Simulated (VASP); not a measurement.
A run of VASP 6.6.1:

Contents of INCAR:

```
SYSTEM = SiGe
ALGO     = Normal         ! electronic algorithm
DIPOL    = 0.5 0.5 0.257
EDIFF    = 1E-6           ! SCF threshold, eV
ENCUT    = 410            ! plane-wave cutoff, eV
GGA      = PE             ! functional
GGA_COMPAT= .False.      
IDIPOL   = 3            
ISIF     = 2              ! what is computed and relaxed
ISMEAR   = 0              ! smearing method
IVDW     = 12             ! dispersion correction
LASPH    = .True.         ! aspherical terms in the spheres
LCHARG   = .False.        ! write CHGCAR
LDIPOL   = .True.       
LREAL    = .False.        ! projectors in reciprocal space
LWAVE    = .False.        ! write WAVECAR
NBANDS   = 16             ! bands
NELM     = 120            ! most SCF steps
NELMDL   = -8           
PREC     = Accurate       ! precision mode
SIGMA    = 0.1            ! smearing width, eV
```

KPOINTS

```
k-points
0
Gamma
  9 9 1
  0 0 0
```

The input POSCAR:

```
SiGe
1.0
    3.9206517267      0.0000000000      0.0000000000
   -1.9603258633      3.3953839947      0.0000000000
    0.0000000000      0.0000000000     18.6760188438
Si Ge
1 1
Direct
    0.3333333333      0.6666666667      0.2724354406
    0.6666666667      0.3333333333      0.2409507100
```

Potentials or basis: VASP PAW PBE potentials, release 64 (Si, Ge_d).

Launch:

```sh
$ cat potpaw_PBE.64/Si/POTCAR potpaw_PBE.64/Ge_d/POTCAR > POTCAR
$ mpirun -np 1 vasp_std > vasp.out
```

Hardware: 1 thread of Intel(R) Xeon(R) Platinum 8259CL CPU @ 2.50GHz (Skylake/Cascade Lake), on a shared host.

**Question.** Estimate the wall time of this run.

**Answer.** Run time: 54 s on 1 thread of Intel(R) Xeon(R) Platinum 8259CL CPU @ 2.50GHz (Skylake/Cascade Lake) (shared host), peak memory 0.31 GiB. Counts: scf iterations 24, k points 12.
